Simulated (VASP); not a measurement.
# Ti16Si32H (a cell with a defect) in VASP: notebook, part 2 of 2

VASP 6.6.1. The steps go on from the part before.

### 3 Single point, PBE

The input, INCAR:

```
PREC = Accurate
ENCUT = 520
EDIFF = 1E-6
ISMEAR = 1
SIGMA = 0.1
LREAL = Auto
LASPH = True
NELM = 100
ALGO = Normal
ISIF = 2
LWAVE = False
LCHARG = False
GGA = PE
NBANDS = 190
LUSENCCL = False
```

The input, KPOINTS:

```
regular mesh
0
Gamma
  2 2 2
```

The input, POSCAR:

```
Ti16Si32H
1.0
    4.8081252000      8.2721766700      0.0000000000
    4.8081252000     -8.2721766700      0.0000000000
   -4.8081252000      0.0000000000     -8.5559772600
Ti Si H
16 32 1
Direct
    0.2526188606      0.2514484311      0.0012282641
    0.3775373448      0.1280236941      0.2513093402
    0.2532004172      0.2523170946      0.5020074118
    0.3776016028      0.1266836059      0.7511949605
    0.2514668766      0.7513413552     -0.0000471016
    0.3818666154      0.6255383938      0.2510351459
    0.2508638008      0.7516180963      0.4975387230
    0.3779413225      0.6265747937      0.7513804449
    0.7507682276      0.2501739867     -0.0004980144
    0.8758576413      0.1259262451      0.2516584529
    0.7531016627      0.2519112063      0.5010665491
    0.8787163770      0.1277625171      0.7526202799
    0.7515756571      0.7510073666     -0.0001060078
    0.8780006001      0.6268552144      0.2510752349
    0.7527093205      0.7516582066      0.5011282604
    0.8777111508      0.6266308024      0.7512280368
    0.4194987785      0.0827683010      0.0004197066
    0.0859833884      0.4205990658      0.0030244353
    0.0353037918      0.4477809591      0.2520670561
    0.2097943038      0.2950245918      0.2512021637
    0.4234131986      0.0866985573      0.5028311634
    0.0854090861      0.4176041188      0.5029741044
    0.0449049546      0.4588991349      0.7518386041
    0.2101949712      0.2944041253      0.7515962005
    0.4201196082      0.5833851009      0.0000476860
    0.0839473381      0.9202170741     -0.0003447882
    0.0400611869      0.9639228626      0.2511494520
    0.1954964734      0.8131357241      0.2447933107
    0.4210788980      0.5836573889      0.5021297824
    0.0842112768      0.9202967808      0.5015292666
    0.0453584018      0.9592750530      0.7511383919
    0.2091124560      0.7936645265      0.7505071373
    0.9194780495      0.0838281020      0.0014846931
    0.5844039355      0.4194309115      0.0009622513
    0.5464695378      0.4578073840      0.2513572599
    0.7077077669      0.2932845580      0.2505041721
    0.9204395103      0.0838833926      0.5018673928
    0.5850712341      0.4199653551      0.5019230264
    0.5453674671      0.4587931556      0.7515987718
    0.7099198366      0.2931035454      0.7501614141
    0.9177568363      0.5791192429     -0.0014305788
    0.5838563803      0.9188426977      0.0007334054
    0.5438661489      0.9580715191      0.2510076797
    0.7099903664      0.7937812509      0.2506320359
    0.9194463510      0.5838077264      0.5010969372
    0.5897349916      0.9215962549      0.5031615757
    0.5443711260      0.9574290353      0.7499278931
    0.7106500644      0.7949118044      0.7514704404
    0.2630291240      0.7043301437      0.3137521195
```

Potentials or basis: VASP PAW PBE potentials, release 64 (Ti_sv, Si, H).

Command:

```console
$ cat potpaw_PBE.64/Ti_sv/POTCAR potpaw_PBE.64/Si/POTCAR potpaw_PBE.64/H/POTCAR > POTCAR
$ mpirun -np 1 vasp_std > vasp.out
```

It took 3.4 min on 1 × NVIDIA H100 80GB with 1 thread of AMD EPYC 7R13 (Zen 3), shared host; peak memory 2 GiB.

Results (log left out):

| Quantity | Value |
| --- | --- |
| Free energy | -328.7808 eV |
| Pressure | 0.4 GPa |
| Largest force | 0.062 eV/Å |
| Band gap on the k mesh | zero (an odd number of electrons rules out a gap without spin polarisation) |

Forces on the atoms (eV/Å):
```
Ti   0.011  0.000 -0.003
Ti   0.002  0.001 -0.004
Ti   0.012  0.003  0.004
Ti   0.008  0.003 -0.004
Ti   0.001 -0.003 -0.011
Ti   0.003  0.003  0.010
Ti  -0.010 -0.006 -0.021
Ti   0.007  0.002 -0.003
Ti   0.009  0.004  0.007
Ti   0.003 -0.003 -0.001
Ti  -0.004  0.000  0.002
Ti   0.009  0.001 -0.002
Ti   0.011  0.002  0.002
Ti  -0.001 -0.001  0.002
Ti   0.007  0.004 -0.001
Ti   0.006 -0.002 -0.005
Si  -0.002 -0.003  0.001
Si  -0.005 -0.002  0.002
Si  -0.010 -0.005  0.003
Si  -0.006 -0.008  0.001
Si  -0.002 -0.003  0.000
Si   0.000 -0.004  0.000
Si  -0.002  0.002  0.000
Si   0.000 -0.003  0.001
Si  -0.001 -0.005 -0.003
Si  -0.001 -0.002  0.002
Si  -0.005  0.008  0.001
Si   0.011  0.027  0.000
Si   0.001  0.010 -0.003
Si  -0.002 -0.003  0.000
Si  -0.002 -0.003  0.000
Si   0.002  0.000  0.007
Si  -0.001 -0.001 -0.004
Si   0.000 -0.002  0.001
Si   0.002 -0.002  0.003
Si  -0.002 -0.007  0.002
Si   0.001  0.001  0.000
Si  -0.001 -0.004  0.000
Si  -0.001 -0.001 -0.001
Si   0.001 -0.004  0.002
Si   0.001 -0.003 -0.002
Si   0.001 -0.002  0.002
Si   0.004 -0.005  0.000
Si   0.000 -0.005  0.003
Si   0.002 -0.001  0.001
Si   0.002 -0.002  0.001
Si  -0.001  0.000  0.006
Si   0.002 -0.007 -0.001
H   -0.056  0.027  0.004
```

Stress tensor (GPa, compression positive):
```
 0.95 -0.08 -0.14
-0.08  1.30 -0.03
-0.14 -0.03 -0.95
```

Levels at points of the mesh, in eV from the Fermi level:
```tsv
k point	band 156	band 157	band 158	band 159	band 160	band 161	band 162	band 163	band 164	band 165
(0.00, 0.00, 0.00)	-0.15	-0.14	-0.05	0.01	0.02	0.05	0.60	0.63	0.71	0.75
(0.50, 0.00, 0.00)	-0.65	-0.53	-0.50	-0.37	-0.36	0.14	0.20	0.27	0.28	0.47
(0.00, 0.50, 0.50)	-0.62	-0.56	-0.53	-0.38	-0.34	0.16	0.19	0.26	0.27	0.50
(0.00, 0.50, 0.00)	-0.62	-0.53	-0.50	-0.36	-0.35	0.17	0.19	0.26	0.28	0.50
(0.50, 0.00, 0.50)	-0.63	-0.52	-0.51	-0.37	-0.36	0.17	0.20	0.26	0.27	0.49
(0.50, 0.50, 0.00)	-0.61	-0.60	-0.57	-0.24	-0.20	-0.18	-0.16	0.57	0.60	0.62
(0.00, 0.00, 0.50)	-0.75	-0.73	-0.72	-0.18	-0.09	-0.09	-0.06	0.54	0.57	0.58
(0.50, 0.50, 0.50)	-0.47	-0.44	-0.43	-0.20	-0.17	-0.05	0.00	0.32	0.33	0.44
```

Caveat: the k points lie up to 0.42 Å⁻¹ apart, too coarse for converged energies and pressures of a metal; an odd number of electrons without spin polarisation forces a metal; a magnetic or distorted state may lie lower.

### 4 Single point, PBE

The input, INCAR:

```
SYSTEM = Ti16Si32H
PREC = Accurate ; ENCUT = 520
EDIFF = 1E-6 ; ISMEAR = 1
SIGMA = 0.1 ; LREAL = Auto
LASPH = .TRUE. ; NELM = 60
ALGO = Normal ; ISIF = 2
LWAVE = .FALSE. ; LCHARG = .FALSE.
GGA = PE ; NBANDS = 190
LUSENCCL = .FALSE.
```

The input, KPOINTS:

```
Automatic mesh
0
G
  2 2 2
  0 0 0
```

The input, POSCAR:

```
Ti16Si32H
1.0
    4.8081252000      8.2721766700      0.0000000000
    4.8081252000     -8.2721766700      0.0000000000
   -4.8081252000      0.0000000000     -8.5559772600
Ti Si H
16 32 1
Direct
    0.2501183799      0.2506593499     -0.0000725808
    0.3749112298      0.1244874196      0.2498681255
    0.2505397502      0.2517205761      0.5005748461
    0.3754194964      0.1257421645      0.7501859583
    0.2496390736      0.7504865731     -0.0005718809
    0.3766834856      0.6264095351      0.2509170998
    0.2482916376      0.7497340228      0.4972988907
    0.3757985620      0.6259569040      0.7502532797
    0.7489044634      0.2492554393     -0.0017414726
    0.8750820239      0.1259506589      0.2499251617
    0.7495629925      0.2498137530      0.4992911821
    0.8785394017      0.1278886059      0.7523587083
    0.7498207644      0.7504918091     -0.0006787068
    0.8758086886      0.6258209185      0.2494916636
    0.7504144440      0.7505665201      0.4999398514
    0.8755455816      0.6258075644      0.7494114121
    0.4177971567      0.0826665000     -0.0002670648
    0.0833507148      0.4202436647      0.0012436919
    0.0397042639      0.4537964837      0.2485753451
    0.2076070921      0.2929448488      0.2495873861
    0.4187641358      0.0890366518      0.5024625323
    0.0826826942      0.4185288820      0.5005389647
    0.0430026038      0.4582029963      0.7497082805
    0.2093888444      0.2949276364      0.7512116740
    0.4185133933      0.5838918728      0.0003207115
    0.0819685019      0.9183371236     -0.0010701291
    0.0409146012      0.9606506397      0.2499970412
    0.1925999550      0.7977426158      0.2428017206
    0.4181013398      0.5805966604      0.5008209898
    0.0818452476      0.9190580244      0.5004337751
    0.0434872912      0.9582127984      0.7502546822
    0.2082532846      0.7938613045      0.7502216059
    0.9179738991      0.0829947545      0.0002341053
    0.5819831957      0.4182372974     -0.0004435496
    0.5434153328      0.4572780284      0.2497761430
    0.7074155595      0.2936215683      0.2494920142
    0.9223233560      0.0850703237      0.5010424724
    0.5825088868      0.4188399936      0.4998556997
    0.5432874792      0.4583089992      0.7502251122
    0.7076015483      0.2920021073      0.7488816070
    0.9127864006      0.5775249439     -0.0043026061
    0.5830986969      0.9188026006     -0.0017024356
    0.5453199704      0.9598742210      0.2471271178
    0.7082195483      0.7933802053      0.2497575595
    0.9173808925      0.5824571946      0.4994049037
    0.5987011007      0.9244894763      0.5023167862
    0.5433464195      0.9572575504      0.7470957210
    0.7085048868      0.7939793669      0.7504262581
    0.3616911203      0.7961044728      0.3715479721
```

Command:

```console
$ cat potpaw_PBE.64/Ti_sv/POTCAR potpaw_PBE.64/Si/POTCAR potpaw_PBE.64/H/POTCAR > POTCAR
$ mpirun -np 1 vasp_std > vasp.out
```

Run time: 4.3 min. Hardware: 1 × NVIDIA H100 80GB with 1 thread of AMD EPYC 7R13 (Zen 3), shared host; peak memory 2 GiB.

The run converged. Its results:

```
Free energy            : -328.8919 eV
Pressure               : 0.3 GPa
Largest force          : 0.024 eV/Å
Band gap on the k mesh : zero (an odd number of electrons rules out a gap without spin polarisation)
```

Forces in eV/Å, atoms in the order of the input:
```
Ti   0.010 -0.006  0.001
Ti  -0.014  0.010  0.005
Ti   0.014 -0.005 -0.002
Ti   0.012 -0.004 -0.012
Ti  -0.001 -0.008  0.010
Ti   0.004  0.010  0.000
Ti  -0.011 -0.015 -0.016
Ti   0.004 -0.004 -0.010
Ti   0.000  0.000  0.001
Ti   0.013 -0.010  0.000
Ti  -0.003  0.003  0.013
Ti   0.007  0.008 -0.002
Ti   0.009 -0.007  0.006
Ti   0.004 -0.003  0.006
Ti   0.004  0.001 -0.004
Ti   0.002  0.001  0.006
Si  -0.001  0.001  0.001
Si  -0.006  0.002 -0.001
Si   0.001  0.001  0.001
Si  -0.002  0.001  0.000
Si   0.001  0.000  0.000
Si  -0.004  0.000 -0.003
Si  -0.001  0.000  0.002
Si  -0.002 -0.001 -0.003
Si  -0.002  0.005  0.001
Si  -0.001  0.000  0.002
Si  -0.003  0.001 -0.001
Si  -0.006 -0.001  0.000
Si   0.001  0.002 -0.001
Si  -0.001 -0.001 -0.002
Si  -0.002  0.004 -0.002
Si  -0.002 -0.002 -0.001
Si  -0.001  0.001 -0.001
Si  -0.001  0.000  0.002
Si  -0.004  0.000  0.001
Si  -0.002 -0.002  0.002
Si   0.001  0.005 -0.003
Si   0.000  0.001  0.000
Si  -0.003  0.002 -0.001
Si  -0.001  0.001  0.001
Si   0.000  0.003 -0.002
Si  -0.005  0.001  0.001
Si  -0.002  0.003  0.001
Si  -0.002 -0.001  0.001
Si  -0.001  0.002  0.001
Si  -0.003  0.002 -0.008
Si   0.000  0.001  0.003
Si  -0.002  0.000  0.000
H    0.002 -0.005  0.006
```

Stress tensor (GPa, compression positive):
```
 0.74  0.14 -0.12
 0.14  1.02 -0.07
-0.12 -0.07 -0.86
```

Levels at points of the mesh, in eV from the Fermi level:
```tsv
k point	band 158	band 159	band 160	band 161	band 162	band 163
(0.00, 0.00, 0.00)	-0.01	-0.01	0.02	0.05	0.63	0.65
(0.50, 0.00, 0.00)	-0.51	-0.39	-0.35	0.18	0.21	0.26
(0.00, 0.50, 0.50)	-0.52	-0.38	-0.34	0.19	0.21	0.25
(0.00, 0.50, 0.00)	-0.51	-0.36	-0.35	0.19	0.21	0.26
(0.50, 0.00, 0.50)	-0.50	-0.36	-0.36	0.19	0.20	0.26
(0.50, 0.50, 0.00)	-0.58	-0.21	-0.20	-0.18	-0.16	0.59
(0.00, 0.00, 0.50)	-0.71	-0.13	-0.11	-0.09	-0.06	0.54
(0.50, 0.50, 0.50)	-0.42	-0.20	-0.17	-0.04	0.00	0.33
```

Caveat: the k points lie up to 0.42 Å⁻¹ apart, too coarse for converged energies and pressures of a metal; an odd number of electrons without spin polarisation forces a metal; a magnetic or distorted state may lie lower.

### 5 Overview

| cell | gap on the mesh (eV) | pressure (GPa) | largest force (eV/Å) |
| --- | --- | --- | --- |
| as given, atomic positions A | none | 0.5 | 0.03 |
| as given, atomic positions B | none | 0.4 | 0.06 |
| as given, atomic positions C | none | 0.3 | 0.02 |

Alike in all rows: task single point; level PBE; potentials or basis VASP PAW PBE potentials, release 64 (Ti_sv, Si, H); no spin polarisation; k mesh 2 × 2 × 2; cutoff (eV) 520; smearing methfessel-paxton 0.1 eV.

Caveats: all runs use coarse meshes; an odd number of electrons without spin polarisation forces a metal; a magnetic or distorted state may lie lower.

Absolute energies hang on the potentials; compare differences alone.
